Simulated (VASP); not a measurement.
# GaAs (F-43m) in VASP: single point with PBE+D3(BJ)

Aim: the single point of GaAs with PBE+D3(BJ).

Everything below comes from runs of VASP 6.6.1. Logs are shortened: lines on timing, memory, paths and dates and some standing lists are left out, and cuts for length are marked.

## 1. The cell of the first run

It takes space group F-43m (No. 216, cubic). The conventional cell has a = 5.676 Å, b = 5.676 Å, c = 5.676 Å, α = 90.00°, β = 90.00°, γ = 90.00°. Ga (site symmetry -43m) has 4 As at 2.46 Å within 3.2 Å. As (site symmetry -43m) has 4 Ga at 2.46 Å within 3.2 Å.

## 2. Single point, PBE+D3(BJ)

The input, INCAR:

```
SYSTEM = GaAs
ALGO = Normal ; EDIFF = 1E-6
ENCUT = 500 ; GGA = PE
GGA_COMPAT = .False. ; ISIF = 2
ISMEAR = 0 ; IVDW = 12
LASPH = .True. ; LCHARG = .False.
LREAL = .False. ; LWAVE = .False.
NBANDS = 16 ; NELM = 120
PREC = Accurate ; SIGMA = 0.02
```

The input, KPOINTS:

```
k-points
0
Gamma
  12 12 12
  0 0 0
```

The input, POSCAR:

```
GaAs
1.0
    0.0000000000      2.8381641144      2.8381641144
    2.8381641144      0.0000000000      2.8381641144
    2.8381641144      2.8381641144      0.0000000000
Ga As
1 1
Direct
    0.0000000000      0.0000000000      0.0000000000
    0.2500000000      0.2500000000      0.2500000000
```

Potentials or basis: VASP PAW PBE potentials, release 64 (Ga_d, As).

Started as:

```console
cat potpaw_PBE.64/Ga_d/POTCAR potpaw_PBE.64/As/POTCAR > POTCAR
mpirun -np 1 vasp_std > vasp.out
```

OUTCAR:

```text
SYSTEM = GaAs
   EDIFF = 1E-6
   ENCUT = 500
   GGA = PE
   ISIF = 2
   ISMEAR = 0
   IVDW = 12
   LASPH = .True.
   LREAL = .False.
   NELM = 120
   PREC = Accurate
 IVDW          = 12

 ion  position               nearest neighbor table
   1  0.000  0.000  0.000-   2 2.46   2 2.46   2 2.46   2 2.46
   2  0.250  0.250  0.250-   1 2.46   1 2.46   1 2.46   1 2.46

  LATTYP: Found a face centered cubic cell.
 ALAT       =     5.6763282288

  Lattice vectors:

 A1 = (   0.0000000000,   2.8381641144,   2.8381641144)
 A2 = (   2.8381641144,   0.0000000000,   2.8381641144)
 A3 = (   2.8381641144,   2.8381641144,   0.0000000000)

Analysis of symmetry for initial positions (statically):
=====================================================================
 Subroutine PRICEL returns:
 Original cell was already a primitive cell.

 Routine SETGRP: Setting up the symmetry group for a
 face centered cubic supercell.

 Subroutine GETGRP returns: Found 24 space group operations
 (whereof 24 operations were pure point group operations)
 out of a pool of 48 trial point group operations.

The static configuration has the point symmetry T_d .

Analysis of symmetry for dynamics (positions and initial velocities):
=====================================================================
 Subroutine PRICEL returns:
 Original cell was already a primitive cell.

 Routine SETGRP: Setting up the symmetry group for a
 face centered cubic supercell.

 Subroutine GETGRP returns: Found 24 space group operations
 (whereof 24 operations were pure point group operations)
 out of a pool of 48 trial point group operations.

The dynamic configuration has the point symmetry T_d .

 Subroutine INISYM returns: Found 24 space group operations
 (whereof 24 operations are pure point group operations),
 and found     1 'primitive' translations

----------------------------------------------------------------------------------------

                                     Primitive cell

  volume of cell :      45.7238

  direct lattice vectors                    reciprocal lattice vectors
     0.000000000  2.838164114  2.838164114    -0.176170221  0.176170221  0.176170221
     2.838164114  0.000000000  2.838164114     0.176170221 -0.176170221  0.176170221
     2.838164114  2.838164114  0.000000000     0.176170221  0.176170221 -0.176170221

  length of vectors
     4.013770183  4.013770183  4.013770183     0.305135774  0.305135774  0.305135774

  position of ions in fractional coordinates (direct lattice)
     0.000000000  0.000000000  0.000000000
     0.250000000  0.250000000  0.250000000

  ion indices of the primitive-cell ions
   primitive index   ion index
                 1           1
                 2           2

----------------------------------------------------------------------------------------

 KPOINTS: k-points

Automatic generation of k-mesh.
 Grid dimensions read from file:
 generate k-points for:   12   12   12

 Generating k-lattice:

  Cartesian coordinates                     Fractional coordinates (reciprocal lattice)
    -0.014680852  0.014680852  0.014680852     0.083333333  0.000000000  0.000000000
     0.014680852 -0.014680852  0.014680852     0.000000000  0.083333333  0.000000000
     0.014680852  0.014680852 -0.014680852     0.000000000  0.000000000  0.083333333

  Length of vectors
     0.025427981  0.025427981  0.025427981

  Shift w.r.t. Gamma in fractional coordinates (k-lattice)
     0.000000000  0.000000000  0.000000000

 Subroutine IBZKPT returns following result:
 ===========================================

 Found     72 irreducible k-points:

 Following reciprocal coordinates:
            Coordinates               Weight
  0.000000  0.000000  0.000000      1.000000
  0.083333  0.000000  0.000000      8.000000
  0.166667  0.000000  0.000000      8.000000
  0.250000  0.000000  0.000000      8.000000
  0.333333  0.000000  0.000000      8.000000
  0.416667  0.000000  0.000000      8.000000
[... 16 lines left out ...]
  0.500000  0.166667  0.000000     24.000000
 -0.416667  0.166667  0.000000     24.000000
 [... further k-points ...]
   k-points           NKPTS =     72   k-points in BZ     NKDIM =     72   number of bands    NBANDS=     16
   number of dos      NEDOS =    301   number of ions     NIONS =      2
   total plane-waves  NPLWV =  27000
   dimension x,y,z NGX =    30 NGY =   30 NGZ =   30
   dimension x,y,z NGXF=    60 NGYF=   60 NGZF=   60
   ions per type =               1   1
   NGX,Y,Z   is equivalent  to a cutoff of  12.43, 12.43, 12.43 a.u.
   NGXF,Y,Z  is equivalent  to a cutoff of  24.85, 24.85, 24.85 a.u.
 SYSTEM =  GaAs
   PREC   = accura    normal or accurate (medium, high low for compatibility)
   ISTART =      0    job   : 0-new  1-cont  2-samecut
   ICHARG =      2    charge: 1-file 2-atom 10-const
   ISPIN  =      1    spin polarized calculation?
   LNONCOLLINEAR =      F non collinear calculations
   LSORBIT =      F    spin-orbit coupling
   LASPH  =      T    aspherical Exc in radial PAW
   ENCUT  =  500.0 eV  36.75 Ry    6.06 a.u.   7.32  7.32  7.32*2*pi/ulx,y,z
   NELM   =    120;   NELMIN=  2; NELMDL= -5     # of ELM steps
   EDIFF  = 0.1E-05   stopping-criterion for ELM
   LREAL  =      F    real-space projection
   EDIFFG = 0.1E-04   stopping-criterion for IOM
   NSW    =      0    number of steps for IOM
   IBRION =     -1    ionic relax: 0-MD 1-quasi-New 2-CG
   NFREE  =      0    steps in history (QN), initial steepest desc. (CG)
   ISIF   =      2    stress and relaxation
   ISYM   =      2    0-nonsym 1-usesym 2-fastsym
   POTIM  = 0.5000    time-step for ionic-motion
   TEBEG  =    0.0;   TEEND  =   0.0 temperature during run
   PSTRESS=    0.0 pullay stress
   NELECT =      18.0000    total number of electrons
   NUPDOWN=      -1.0000    fix difference up-down
   EMIN   =  10.00;   EMAX   =-10.00  energy-range for DOS
   EFERMI =   0.00;   METHOD = LEGACY
   ISMEAR =     0;   SIGMA  =   0.02  broadening in eV -4-tet -1-fermi 0-gaus
   EFERMI_NEDOS =   21; number of points for ismear=-14 and -15
   IALGO  =     38    algorithm
   IMIX   =      4    mixing-type and parameters
     AMIX     =   0.40;   BMIX     =  1.00
     AMIX_MAG =   1.60;   BMIX_MAG =  1.00
  volume/ion in A,a.u.               =      22.86       154.28
  Fermi-wavevector in a.u.,A,eV,Ry     =   1.199826  2.267342 19.586699  1.439582
  Thomas-Fermi vector in A             =   2.335678
   LORBIT       =      0    0 simple, 1 ext, 2 COOP (PROOUT), +10 PAW based schemes
   GGA     = PE    functional components
   LHFCALC =     F    Hartree Fock is set to
   AEXX    =    0.0000 exact exchange contribution
   IVDW    =    12    specifies the selected vdW correction
   LEPSILON=     F    determine dielectric tensor
   LRPA    =     F    only Hartree local field effects (RPA)
 non-spin polarized calculation
 Gauss-broadening in eV      SIGMA  =   0.02
  energy-cutoff  :      500.00
  volume of cell :       45.72
 maximum number of plane-waves:      1211
 NGX is ok and might be reduce to    30

 number of electron      17.9999988 magnetization

 Free energy of the ion-electron system (eV)
  ---------------------------------------------------
  ext. energy  EPLUGINS =         0.00000000
  ---------------------------------------------------
  free energy    TOTEN  =        -8.26199404 eV

  energy without entropy =       -8.26199404  energy(sigma->0) =       -8.26199404

 E-fermi :   3.9013     XC(G=0):  -9.5347

 val. band max:        3.8186614817   @ k =   0.0000   0.0000   0.0000
 cond. band min:       4.2493821991   @ k =   0.0000   0.0000   0.0000
 fundamental gap:      0.4307207174
 Fermi energy:         3.9013344718

 k-point     1 :       0.0000    0.0000    0.0000
  band No.  band energies     occupation
      1     -10.9656      2.00000
      2     -10.9656      2.00000
      3     -10.9656      2.00000
      4     -10.8893      2.00000
      5     -10.8893      2.00000
      6      -8.8213      2.00000
[... 8 lines left out ...]
     15      13.9124      0.00000
     16      13.9124      0.00000

 k-point     2 :       0.0833    0.0000    0.0000
  band No.  band energies     occupation
      1     -10.9715      2.00000
      2     -10.9641      2.00000
      3     -10.9641      2.00000
      4     -10.8894      2.00000
      5     -10.8894      2.00000
      6      -8.7409      2.00000
[... 8 lines left out ...]
     15      13.3873      0.00000
     16      13.3873      0.00000

 k-point     3 :       0.1667    0.0000    0.0000
  band No.  band energies     occupation
      1     -10.9869      2.00000
      2     -10.9600      2.00000
      3     -10.9600      2.00000
      4     -10.8895      2.00000
      5     -10.8895      2.00000
      6      -8.5066      2.00000
[... 8 lines left out ...]
     15      12.8476      0.00000
     16      12.8476      0.00000

 k-point     4 :       0.2500    0.0000    0.0000
  band No.  band energies     occupation
      1     -11.0063      2.00000
      2     -10.9549      2.00000
      3     -10.9549      2.00000
      4     -10.8890      2.00000
      5     -10.8890      2.00000
      6      -8.1414      2.00000
[... 8 lines left out ...]
     15      12.8287      0.00000
     16      12.8287      0.00000
[... 324 lines left out ...]
 k-point    22 :       0.4167    0.1667    0.0000
  band No.  band energies     occupation
      1     -11.0392      2.00000
      2     -10.9439      2.00000
      3     -10.9404      2.00000
      4     -10.8956      2.00000
      5     -10.8834      2.00000
      6      -7.3091      2.00000
[... 8 lines left out ...]
     15      14.6984      0.00000
     16      15.5515      0.00000

 k-point    23 :       0.5000    0.1667    0.0000
  band No.  band energies     occupation
      1     -11.0457      2.00000
      2     -10.9431      2.00000
      3     -10.9392      2.00000
      4     -10.8929      2.00000
      5     -10.8843      2.00000
      6      -6.9643      2.00000
[... 8 lines left out ...]
     15      15.3098      0.00000
     16      15.6517      0.00000

 k-point    24 :      -0.4167    0.1667    0.0000
  band No.  band energies     occupation
      1     -11.0457      2.00000
      2     -10.9433      2.00000
      3     -10.9401      2.00000
      4     -10.8900      2.00000
      5     -10.8867      2.00000
      6      -6.9087      2.00000
[... 8 lines left out ...]
     15      14.1529      0.00000
     16      14.8908      0.00000

 [... further k-points ...]

------------------------ aborting loop because EDIFF is reached ----------------------------------------

 Edisp (eV)   -0.64136

 E8    (eV) :    -0.2863

  FORCE on cell =-STRESS in cart. coord.  units (eV):
  Direction    XX          YY          ZZ          XY          YZ          ZX
  --------------------------------------------------------------------------------------
  -------------------------------------------------------------------------------------
  Total       0.04207     0.04207     0.04207    -0.00000     0.00000    -0.00000
  in kB       1.47415     1.47415     1.47415    -0.00000     0.00000    -0.00000
  external pressure =        1.47 kB  Pullay stress =        0.00 kB

 VOLUME and BASIS-vectors are now :
 -----------------------------------------------------------------------------
  energy-cutoff  :      500.00
  volume of cell :       45.72
      direct lattice vectors                 reciprocal lattice vectors
     0.000000000  2.838164114  2.838164114    -0.176170221  0.176170221  0.176170221
     2.838164114  0.000000000  2.838164114     0.176170221 -0.176170221  0.176170221
     2.838164114  2.838164114  0.000000000     0.176170221  0.176170221 -0.176170221

 POSITION                                       TOTAL-FORCE (eV/Angst)
 -----------------------------------------------------------------------------------
      0.00000      0.00000      0.00000        -0.000000     -0.000000     -0.000000
      1.41908      1.41908      1.41908         0.000000      0.000000      0.000000
 -----------------------------------------------------------------------------------
    total drift:                                0.000000      0.000000      0.000000

  FREE ENERGIE OF THE ION-ELECTRON SYSTEM (eV)
  ---------------------------------------------------
  free  energy   TOTEN  =        -8.9033562773 eV

  energy  without entropy=       -8.9033562773  energy(sigma->0) =       -8.90335628
```

Wall time 59 s (1 thread of Intel Xeon 8481C, shared host); peak memory 0.21 GiB.

What came out:

* Free energy: -8.9034 eV
* Pressure: 0.1 GPa
* Band gap on the k mesh: 0.43 eV
* Dispersion energy per atom: -0.321 eV

Levels at points of the mesh, in eV from the valence-band top:
```csv
k point,band 6,band 7,band 8,band 9,band 10,band 11,band 12,band 13
"(0.00, 0.00, 0.00)",-12.64,0.00,0.00,0.00,0.43,3.73,3.73,3.73
"(0.50, 0.00, 0.00)",-10.91,-6.57,-1.12,-1.12,0.97,4.63,4.63,7.74
"(0.50, 0.50, 0.00)",-10.19,-6.76,-2.64,-2.64,1.49,1.66,10.07,10.07
```

Caveat: semilocal functionals underestimate gaps, and a narrow one can read as zero.
